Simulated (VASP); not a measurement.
## Sr: relaxation of cell and atoms with PBEsol

Crystal: Sr.

```
CELL_PARAMETERS angstrom
4.19577 0.00000 0.00000
-2.09788 3.63364 0.00000
0.00000 0.00000 13.56979
ATOMIC_POSITIONS crystal
Sr 0.00000 0.00000 0.00000
Sr 0.33333 0.66667 0.25000
Sr 0.00000 0.00000 0.50000
Sr 0.66667 0.33333 0.75000
```

This isn't the form of Sr at room conditions, which is fcc.

- Program: VASP 6.6.1
- Task: relaxation of cell and atoms
- Functional: PBEsol
- Potentials or basis: VASP PAW PBE potentials, release 64 (Sr_sv)
- Cutoff: 600 eV
- k mesh: 12 × 12 × 4
- Occupations: gaussian, width 0.1 eV
- Spin: no spin polarisation
- Dipole correction: no
- Further INCAR settings: ALGO = Fast; EDIFF = 1e-07; IBRION = 2; EDIFFG = -0.01; NSW = 80; ISIF = 3

The relaxed volume is 52.24 Å³/atom, the relaxed cell is a = 4.194 Å, b = 4.194 Å, c = 13.716 Å, α = 90.00°, β = 90.00°, γ = 120.00° and the space group after relaxing (to 0.1 Å) is P6_3/mmc (No. 194). The energy gained by relaxing is 0.5 meV/atom, the ionic steps are 5 and the pressure after relaxing is 0.0 GPa. The band gap on the k mesh is zero (bands 20 and 21 overlap by 0.18 eV).

The path:
```csv
step,energy change (eV),largest force (eV/Å),pressure (GPa),volume (Å³)
1,0.0000,0.0000,0.11,206.88
2,-0.0014,0.0000,0.05,207.97
3,-0.0020,0.0000,-0.03,209.21
4,-0.0020,0.0000,-0.03,209.26
5,-0.0021,0.0000,-0.01,208.95
```

Final structure:
```
Sr
1.0
     4.19418    0.00000    0.00000
    -2.09709    3.63227    0.00000
     0.00000    0.00000   13.71581
Sr
4
Direct
  0.00000 0.00000 0.00000
  0.33333 0.66667 0.25000
  0.00000 0.00000 0.50000
  0.66667 0.33333 0.75000
```

Levels at points of the mesh, in eV from the Fermi level:
```csv
k point,band 17,band 18,band 19,band 20,band 21,band 22,band 23,band 24
"(0.00, 0.00, 0.00)",-3.77,-2.78,-2.78,-1.20,0.11,1.24,1.27,2.22
"(0.50, 0.00, 0.00)",-1.18,-0.89,-0.78,-0.63,0.07,0.23,0.28,0.28
"(0.00, 0.00, 0.50)",-3.50,-3.50,-1.81,-1.81,0.54,0.54,1.98,1.98
"(0.50, 0.00, 0.50)",-1.06,-1.06,-0.68,-0.68,0.12,0.12,0.32,0.32
```

Run time: 55 min on 1 thread of Intel Xeon 8259CL, on a shared host, peak memory 0.58 GiB.

Caveat: the PAW data sets were made with another functional, which shifts forces and pressure a little.
